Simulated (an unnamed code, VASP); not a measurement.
One calculation of MnSi, two programs

```
CELL_PARAMETERS angstrom
4.51769 0.00000 0.00000
0.00000 4.51769 0.00000
0.00000 0.00000 4.51769
ATOMIC_POSITIONS crystal
Mn 0.13649 0.13649 0.13649
Mn 0.36351 0.86351 0.63649
Mn 0.63649 0.36351 0.86351
Mn 0.86351 0.63649 0.36351
Si 0.84539 0.84539 0.84539
Si 0.65461 0.15461 0.34539
Si 0.34539 0.65461 0.15461
Si 0.15461 0.34539 0.65461
```

Alike in both runs: functional PBE; k mesh 4 × 4 × 4; occupations gaussian, width 0.05 eV; collinear spin.

The unnamed code relaxed the structure, and its values are those at the end. VASP's run is a single point on that final structure, the one shown.

```csv
,VASP,unnamed code
version,VASP 6.6.1,unnamed code
potentials or method,"VASP PAW PBE potentials, release 64 (Mn_pv, Si)","scalar-relativistic, plane waves, PAW"
plane-wave cutoff (eV),520,420
valence electrons in the cell,68,76
```

The unnamed code gave:

| Property | Result |
| --- | --- |
| gap on the k mesh at the Fermi level (eV) | none |
| pressure (GPa) | 0.1 |
| rms of the force components (eV/Å) | 0.003 |
| net moment per atom (μB) | 0.50 |
| size of the moment on the site where the two differ most (μB) | 1.01 |

**Question.** Estimate VASP's values.

**Answer.** gap on the k mesh at the Fermi level (eV): none; pressure (GPa): 0.0; rms of the force components (eV/Å): 0.007; net moment per atom (μB): 0.50; size of the moment on the site where the two differ most (μB): 1.06.

Site moments also hang on the region over which each program counts them. A gap of «none» marks a metal or a gap that the smearing closes. The functional is the same, so the differences come from potentials, cutoffs and numerics. VASP's potentials hold 68 valence electrons a cell and the unnamed code's 76, so a difference there can come from the potentials and not from the codes.

Cost of the runs:

- unnamed code: 58 s of wall time on 2 threads of an Intel Xeon at 2.5 GHz (Skylake/Cascade Lake), started by `dft run input.yaml --threads 2 --pin off --max-ram 5120MiB --backend cpu --events-out ev --progress --plain --runs-dir out`.

Each time is that of a single run on a host shared with other jobs, which can slow it. The unnamed code's time covers its whole relaxation, of 4 steps. The unnamed code was a development build.
